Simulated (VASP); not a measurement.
Set up this calculation in VASP 6.6.1, as the native input.

```yaml
Task: single point
Functional: PBEsol
Potentials_or_basis: VASP PAW PBE potentials, release 64 (C, O)
Cutoff: 520 eV
k_mesh: 4 × 4 × 4
Occupations: gaussian, width 0.05 eV
Spin: no spin polarisation
Dipole_correction: no
Further_INCAR_settings: ALGO = Normal; EDIFF = 1e-07; NBANDS = 44
```

The structure of CO2 lies in POSCAR:

```
CO2
1.0
    6.4379279986      0.0000000000      0.0000000000
    0.0000000000      5.7999351339      0.0000000000
    0.0000000000      0.0000000000      5.3649399989
C O
4 8
Direct
    0.0000000000      0.0000000000      0.0000000000
    0.5000000000      0.0000000000      0.5000000000
    0.5000000000      0.5000000000      0.0000000000
    0.0000000000      0.5000000000      0.5000000000
    0.1161576883      0.1161576883      0.1161576883
    0.3838423117      0.8838423117      0.6161576883
    0.6161576883      0.3838423117      0.8838423117
    0.8838423117      0.6161576883      0.3838423117
    0.8838423117      0.8838423117      0.8838423117
    0.6161576883      0.1161576883      0.3838423117
    0.3838423117      0.6161576883      0.1161576883
    0.1161576883      0.3838423117      0.6161576883
```

This cell differs from its parent crystal: normal strain along x +0.1100, normal strain along z -0.0750.

The input as run:

INCAR

```
PREC = Accurate
ENCUT = 520
EDIFF = 1E-7
ISMEAR = 0
SIGMA = 0.05
LREAL = False
LASPH = True
NELM = 80
ALGO = Normal
ISIF = 2
LWAVE = False
LCHARG = True
GGA = PS
LELF = True
LVHAR = True
NBANDS = 44
```

KPOINTS

```
Automatic mesh
0
Gamma
  4 4 4
```

Potentials or basis: VASP PAW PBE potentials, release 64 (C, O).

Command:

```bash
$ cat potpaw_PBE.64/C/POTCAR potpaw_PBE.64/O/POTCAR > POTCAR
$ mpirun -np 1 vasp_std > vasp.out
```

It gave:

```json
{
 "Pressure": "-2.7 GPa",
 "Largest force": "1.034 eV/Å",
 "Band gap on the k mesh": "6.39 eV"
}
```

Caveat: the cell differs from its parent crystal (normal strain along x +0.1100, normal strain along z -0.0750); this functional lacks dispersion, which holds the molecules together, so the pressure and a relaxed volume are unreliable; the PAW data sets were made with another functional, which shifts forces and pressure a little.

It took 92 s on 1 thread of Intel(R) Xeon(R) 6975P-C (Granite Rapids) (shared host), peak memory 0.38 GiB.
